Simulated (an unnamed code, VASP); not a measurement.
## One calculation of AlN, two programs

```xyz
4
Lattice="3.2737 0.0000 0.0000 -1.6368 2.8351 0.0000 0.0000 0.0000 4.1081" Properties=species:S:1:pos:R:3 pbc="T T T"
Al    0.0000    1.8901    3.0811
Al    1.6368    0.9450    1.0270
N     0.0000    1.8901    1.0270
N     1.6368    0.9450    3.0811
```

Alike in both runs: functional LDA; k mesh 9 × 9 × 6; occupations gaussian, width 0.1 eV; no spin polarisation.

The unnamed code relaxed the structure, and its values are those at the end. VASP's run is a single point on that final structure, the one shown.

```csv
,VASP,unnamed code
version,VASP 6.6.1,unnamed code
potentials or method,"VASP PAW LDA potentials, release 64 (Al, N), cutoff 600 eV","scalar-relativistic, plane waves, PAW"
valence electrons in the cell,16,16
```

The unnamed code gave:

```
gap on the k mesh at the Fermi level (eV) : 3.61
least direct gap on the mesh (eV)         : 3.61
pressure (GPa)                            : -0.1
```

Question: What did VASP give for the same quantities?

Answer: gap on the k mesh at the Fermi level (eV): 3.62; least direct gap on the mesh (eV): 3.62; pressure (GPa): 0.5.

LDA's correlation is that of Perdew and Zunger in VASP and of Perdew and Wang (1992) in the unnamed code.

Time and hardware:

|  | unnamed code | VASP |
| --- | --- | --- |
| wall time | 1.2 s | not given |
| run on | 4 threads | 1 core |
| processor | AMD EPYC 9R45 (Zen 5) | Intel Xeon Platinum 8375C (Ice Lake) |
| launch command | `dft run input.yaml --threads 4 --pin off --max-ram 10240MiB --backend cpu --events-out ev --progress --plain --runs-dir out` | `mpirun -np 1 vasp_std > vasp.out` |

Each run was timed once on a host shared with other jobs, which can slow it. The unnamed code's time covers its whole relaxation, of 5 steps. The unnamed code was a development build. These times show the scale of the cost.
